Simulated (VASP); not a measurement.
# Zn3Sb2 (P1) in VASP: single point with r2SCAN

Aim: the single point of Zn3Sb2 with r2SCAN.

Program: VASP 6.6.1. These are calculated values, not measurements. Logs are shortened: lines on timing, memory, paths and dates and some standing lists are left out, and cuts for length are marked.

**1. The cell of the first run**

The typed cell holds 5 atoms: a = 4.631 Å, b = 4.632 Å, c = 7.322 Å, α = 89.99°, β = 89.99°, γ = 120.01°.

**2. Single point, r2SCAN**

File POSCAR:

```
Zn3Sb2
1.0
    4.6312613400     -0.0007807200      0.0002700200
   -2.3163062200      4.0112407600      0.0004631700
    0.0004267700      0.0010922000      7.3218253900
Zn Sb
3 2
Direct
    0.3584000000      0.7057320000      0.6393130000
    0.6747370000      0.3319170000      0.3849940000
    0.9949570000      0.0121130000      0.0168440000
    0.2987780000      0.6621980000      0.2238450000
    0.6649420000      0.3496100000      0.7654330000
```

File INCAR.step1:

```
  ALGO = Normal
  EDIFF = 1E-4
  ENCUT = 520
  GGA = PE
  ISMEAR = -1
  LASPH = True
  LCHARG = False
  LREAL = False
  LWAVE = True
  NBANDS = 31
  NELM = 100
  PREC = Accurate
  SIGMA = 0.1
```

File INCAR.step2:

```
  ALGO = Normal
  EDIFF = 1E-6
  ENCUT = 520
  ISIF = 2
  ISMEAR = -1
  ISTART = 1
  LASPH = True
  LCHARG = False
  LMIXTAU = True
  LREAL = False
  LWAVE = False
  METAGGA = R2SCAN
  NBANDS = 31
  NELM = 100
  PREC = Accurate
  SIGMA = 0.1
```

File KPOINTS:

```
Automatic mesh
0
Gamma
  5 5 3
  0 0 0.5
```

Potentials or basis: VASP PAW PBE potentials, release 64 (Zn, Sb).

Command:

```bash
$ cat potpaw_PBE.64/Zn/POTCAR potpaw_PBE.64/Sb/POTCAR > POTCAR
$ cp INCAR.step1 INCAR
$ mpirun -np 1 vasp_std > vasp.out
$ cp INCAR.step2 INCAR
$ mpirun -np 1 vasp_std > vasp.out
```

OUTCAR:

```text
EDIFF = 1E-6
   ENCUT = 520
   ISIF = 2
   ISMEAR = -1
   ISTART = 1
   LASPH = True
   LREAL = False
   METAGGA = R2SCAN
   NELM = 100
   PREC = Accurate

 ion  position               nearest neighbor table
   1  0.358  0.706  0.639-   5 2.74   5 2.82   5 2.93   4 3.05
   2  0.675  0.332  0.385-   4 2.77   5 2.79   4 2.94   4 3.07
   3  0.995  0.012  0.017-   4 3.02   4 3.03   4 3.18   5 3.23   5 3.25   5 3.26
   4  0.299  0.662  0.224-   2 2.77   2 2.94   3 3.02   3 3.03   1 3.05   2 3.07   3 3.18
   5  0.665  0.350  0.765-   1 2.74   2 2.79   1 2.82   1 2.93   3 3.23   3 3.25   3 3.26

  LATTYP: Found a triclinic cell.
 ALAT       =     4.6306379126
 B/A-ratio  =     2.3455112928
 C/A-ratio  =     1.0002918892
 COS(alpha) =     0.0000200559
 COS(beta)  =     0.5000113279
 COS(gamma) =     0.6396658295

  Lattice vectors:

 A1 = (  -2.3149551200,  -4.0104600400,  -0.0007331900)
 A2 = (  -6.9466432300,  -4.0107715200,  -7.3228286000)
 A3 = (   2.3163062200,  -4.0112407600,  -0.0004631700)

Analysis of symmetry for initial positions (statically):
=====================================================================
 Subroutine PRICEL returns:
 Original cell was already a primitive cell.

 Routine SETGRP: Setting up the symmetry group for a
 triclinic supercell.

 Subroutine GETGRP returns: Found  1 space group operations
 (whereof  1 operations were pure point group operations)
 out of a pool of  2 trial point group operations.

The static configuration has the point symmetry C_1 .

Analysis of symmetry for dynamics (positions and initial velocities):
=====================================================================
 Subroutine PRICEL returns:
 Original cell was already a primitive cell.

 Routine SETGRP: Setting up the symmetry group for a
 triclinic supercell.

 Subroutine GETGRP returns: Found  1 space group operations
 (whereof  1 operations were pure point group operations)
 out of a pool of  2 trial point group operations.

The dynamic configuration has the point symmetry C_1 .

 Subroutine INISYM returns: Found  1 space group operations
 (whereof  1 operations are pure point group operations),
 and found     1 'primitive' translations

----------------------------------------------------------------------------------------

                                     Primitive cell

  volume of cell :     136.0051

  direct lattice vectors                    reciprocal lattice vectors
[... 94 lines left out ...]
   LREAL  =      F    real-space projection
   EDIFFG = 0.1E-04   stopping-criterion for IOM
   NSW    =      0    number of steps for IOM
   IBRION =     -1    ionic relax: 0-MD 1-quasi-New 2-CG
   NFREE  =      0    steps in history (QN), initial steepest desc. (CG)
   ISIF   =      2    stress and relaxation
   ISYM   =      2    0-nonsym 1-usesym 2-fastsym
   POTIM  = 0.5000    time-step for ionic-motion
   TEBEG  =    0.0;   TEEND  =   0.0 temperature during run
   PSTRESS=    0.0 pullay stress
   NELECT =      46.0000    total number of electrons
   NUPDOWN=      -1.0000    fix difference up-down
   EMIN   =  10.00;   EMAX   =-10.00  energy-range for DOS
   EFERMI =   0.00;   METHOD = LEGACY
   ISMEAR =    -1;   SIGMA  =   0.10  broadening in eV -4-tet -1-fermi 0-gaus
   EFERMI_NEDOS =   21; number of points for ismear=-14 and -15
   IALGO  =     38    algorithm
   IMIX   =      4    mixing-type and parameters
     AMIX     =   0.40;   BMIX     =  1.00
     AMIX_MAG =   1.60;   BMIX_MAG =  1.00
  volume/ion in A,a.u.               =      27.20       183.56
  Fermi-wavevector in a.u.,A,eV,Ry     =   1.140624  2.155466 17.701486  1.301023
  Thomas-Fermi vector in A             =   2.277325
   LORBIT       =      0    0 simple, 1 ext, 2 COOP (PROOUT), +10 PAW based schemes
   METAGGA = R2SCAN    functional components
   LHFCALC =     F    Hartree Fock is set to
   AEXX    =    0.0000 exact exchange contribution
   IVDW    =     0    specifies the selected vdW correction
   LEPSILON=     F    determine dielectric tensor
   LRPA    =     F    only Hartree local field effects (RPA)
 non-spin polarized calculation
  energy-cutoff  :      520.00
  volume of cell :      136.01
 maximum number of plane-waves:      3684
   NGX = 17   NGY = 17   NGZ = 27

 number of electron      46.0000010 magnetization

 Free energy of the ion-electron system (eV)
  ---------------------------------------------------
  ext. energy  EPLUGINS =         0.00000000
  ---------------------------------------------------
  free energy    TOTEN  =       -77.13348647 eV

  energy without entropy =      -77.06185048  energy(sigma->0) =      -77.09766848

 E-fermi :   2.8405     XC(G=0):  -9.7826

 val. band max:        2.7719839158   @ k =  -0.2000   0.2000   0.1667
 cond. band min:       2.8618997145   @ k =  -0.4000   0.4000   0.1667
 fundamental gap:      0.0899157987
 Fermi energy:         2.8404599858

 k-point     1 :      -0.0000    0.0000    0.1667
  band No.  band energies     occupation
      1      -7.6883      2.00000
      2      -6.6499      2.00000
      3      -4.5272      2.00000
      4      -4.5193      2.00000
      5      -4.4957      2.00000
      6      -4.4784      2.00000
[... 805 lines left out ...]
     30       9.1477      0.00000
     31       9.5679      0.00000

 [... further k-points ...]

------------------------ aborting loop because EDIFF is reached ----------------------------------------

  FORCE on cell =-STRESS in cart. coord.  units (eV):
  Direction    XX          YY          ZZ          XY          YZ          ZX
  --------------------------------------------------------------------------------------
  -------------------------------------------------------------------------------------
  Total       -6.4998645     -6.1972863     -4.0998297      0.0993263      0.1506135     -0.3879195
  in kB      -76.5702013    -73.0057467    -48.2971280      1.1700915      1.7742689     -4.5697994
  external PRESSURE =     -65.9576920 kB  Pullay stress =       0.0000000 kB

 VOLUME and BASIS-vectors are now :
 -----------------------------------------------------------------------------
  energy-cutoff  :      520.00
  volume of cell :      136.01
      direct lattice vectors                 reciprocal lattice vectors
     4.631261340 -0.000780720  0.000270020     0.215944921  0.124698219 -0.000031188
    -2.316306220  4.011240760  0.000463170     0.000042032  0.249323697 -0.000037194
     0.000426770  0.001092200  7.321825390    -0.000007966 -0.000020371  0.136577967

 POSITION                                       TOTAL-FORCE (eV/Angst)
 -----------------------------------------------------------------------------------
      0.02543      2.83128      4.68136        -0.116083     -0.214293     -0.171118
      2.35623      1.33129      2.81919        -0.083157     -0.028369      0.041107
      4.57986      0.04783      0.12360         0.107107      0.034439      0.186023
     -0.15004      2.65625      1.63934        -0.013828      0.043604      0.133937
      2.27004      1.40269      5.60471         0.105961      0.164619     -0.189949
 -----------------------------------------------------------------------------------
    total drift:                                0.036052      0.010550     -0.007213

  FREE ENERGIE OF THE ION-ELECTRON SYSTEM (eV)
  ---------------------------------------------------
  free  energy   TOTEN  =       -77.1334864718 eV

  energy  without entropy=      -77.0618504816  energy(sigma->0) =      -77.09766848
```

It took 5.1 min on 1 thread of Intel Xeon 6975P-C (Granite Rapids), shared host; peak memory 0.34 GiB.

What came out:

```
Free energy            : -77.1335 eV
Pressure               : -6.6 GPa
Largest force          : 0.298 eV/Å
Band gap on the k mesh : zero (bands 23 and 24 overlap by 0.69 eV)
```

Forces on the atoms (eV/Å):
```
Zn  -0.116 -0.214 -0.171
Zn  -0.083 -0.028  0.041
Zn   0.107  0.034  0.186
Sb  -0.014  0.044  0.134
Sb   0.106  0.165 -0.190
```

Caveat: the cell stands under tension; the PAW data sets were made with another functional, which shifts forces and pressure a little; spin-orbit coupling is left out, which moves the levels of the heavy elements.
